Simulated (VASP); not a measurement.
A run of VASP 6.6.1 is set up as follows.

The input INCAR:

```
SYSTEM = Ru
PREC     = Accurate       ! precision mode
ENCUT    = 520            ! plane-wave cutoff, eV
EDIFF    = 1E-8           ! SCF threshold, eV
ISMEAR   = -1             ! smearing method
SIGMA    = 0.03           ! smearing width, eV
LREAL    = .FALSE.        ! projectors in reciprocal space
LASPH    = .TRUE.         ! aspherical terms in the spheres
NELM     = 80             ! most SCF steps
ALGO     = Normal         ! electronic algorithm
ISIF     = 2              ! what is computed and relaxed
LWAVE    = .FALSE.        ! write WAVECAR
LCHARG   = .FALSE.        ! write CHGCAR
GGA      = PE             ! functional
LEFG     = .TRUE.       
NBANDS   = 21             ! bands
```

The input KPOINTS:

```
Automatic mesh
0
G
  10 10 10
  0 0 0
```

File POSCAR:

```
Ru
1.0
    0.0000000000      2.7086831726      2.7086831726
    2.7086831726      0.0000000000      2.7086831726
    2.7086831726      2.7086831726      0.0000000000
Ru
2
Direct
    0.0000000000      0.0000000000      0.0000000000
    0.2500000000      0.2500000000      0.2500000000
```

Potentials or basis: VASP PAW PBE potentials, release 64 (Ru_pv).

Command:

```console
$ cat potpaw_PBE.64/Ru_pv/POTCAR > POTCAR
$ mpirun -np 1 vasp_std > vasp.out
```

(1) What does it give for the band gap on the k mesh?

(2) Predict the pressure.

Answers

(1) zero (band 14 reaches 7.77 eV, above the bottom of band 15 at 6.78 eV).

(2) 3.8 GPa.

Caveat: without QUAD_EFG the Cq values of the log hold for a quadrupole moment of 1 mb, not for the nuclei.

Cost: the VASP run behind this (2 atoms in its input) took 60 s (wall time) on one MPI rank of Intel Xeon 8259CL. The host was shared, so the time is rough.
